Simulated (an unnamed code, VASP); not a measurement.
# BN in VASP and in the unnamed code

POSCAR

```
BN
1.0
    2.5687607817      0.0000000000      0.0000000000
   -1.2843803908      2.2246120932      0.0000000000
    0.0000000000      0.0000000000      4.3078144295
B N
2 2
Direct
    0.3333333333      0.6666666667     -0.0003308165
    0.6666666667      0.3333333333      0.4996691835
    0.3333333333      0.6666666667      0.3743308165
    0.6666666667      0.3333333333      0.8743308165
```

The input INCAR.step1:

```
SYSTEM = BN
PREC = Accurate
ENCUT = 580
ISMEAR = 0
SIGMA = 0.02
LREAL = .FALSE.
LASPH = .TRUE.
NELM = 120
GGA = PE
ALGO = Normal
EDIFF = 1E-5
LWAVE = .TRUE.
LCHARG = .FALSE.
GGA_COMPAT = .FALSE.
IBRION = 2
EDIFFG = -0.01
NELMIN = 4
NSW = 100
```

File INCAR.step2:

```
SYSTEM = BN
PREC = Accurate
ENCUT = 580
EDIFF = 1E-7
ISMEAR = 0
SIGMA = 0.02
LREAL = .FALSE.
LASPH = .TRUE.
NELM = 120
ALGO = Normal
ISIF = 2
LWAVE = .FALSE.
LCHARG = .FALSE.
METAGGA = R2SCAN
LMIXTAU = .TRUE.
IBRION = 2
NSW = 60
EDIFFG = -0.002
ISTART = 1
GGA_COMPAT = .FALSE.
NELMIN = 4
```

File KPOINTS:

```
Automatic mesh
0
G
  9 9 6
  0 0 0
```

Input for the unnamed code:

```yaml
crystal:
  lattice:
    - [2.5687607817, 0.0, 0.0]
    - [-1.2843803908, 2.2246120932, 0.0]
    - [0.0, 0.0, 4.3078144295]
  atoms:
    - { symbol: B, position: [0.3333333333, 0.6666666667, -0.0003308165] }
    - { symbol: B, position: [0.6666666667, 0.3333333333, 0.4996691835] }
    - { symbol: "N", position: [0.3333333333, 0.6666666667, 0.3743308165] }
    - { symbol: "N", position: [0.6666666667, 0.3333333333, 0.8743308165] }
basis:
  ecutwfc: 500
kpoints:
  mp_grid: { grid: [9, 9, 6] }
hamiltonian:
  xc: r2scan
  pseudopotentials: { kind: paw, paw: { folder: soft_1 } }
scf:
  occupations: { method: gaussian, width: 0.02 }
output:
  forces: true
  stress: true
  eigenvalues: true
relax:
  adjacent_minimum: "off"
  f_tol: 0.002
  max_steps: 40
```

Change from the starting cell: strained cell.

Alike in both runs: task relaxation of the atoms; functional r2SCAN; k mesh 9 × 9 × 6; occupations gaussian, width 0.02 eV; no spin polarisation.

|  | VASP | unnamed code |
| --- | --- | --- |
| version | VASP 6.6.1 | unnamed code |
| potentials or method | VASP PAW PBE potentials, release 64 (B, N) | scalar-relativistic, plane waves, PAW |
| plane-wave cutoff (eV) | 580 | 500 |
| valence electrons in the cell | 16 | 16 |

|  | VASP | unnamed code | unnamed code less VASP |
| --- | --- | --- | --- |
| gap on the k mesh at the Fermi level, each at its own relaxed structure (eV) | 5.78 | 5.81 | +0.030 |

VASP's potentials were made for PBE, not for r2SCAN. The unnamed code's warnings: stress scf threshold loose.

Run times:

|  | VASP | unnamed code |
| --- | --- | --- |
| wall time | not given | 4.8 s |
| run on | 1 core | 4 threads |
| processor | virtual AMD Turin | Arm Neoverse V1 |
| launch command | `mpirun -np 1 vasp_std > vasp.out` | `dft run input.yaml --threads 4 --pin off --max-ram 10240MiB --backend cpu --events-out ev --progress --plain --runs-dir out` |

Each time is that of a single run on a shared host, so it is rough. The unnamed code's time covers its whole relaxation, of 4 steps. The unnamed code was a development build.
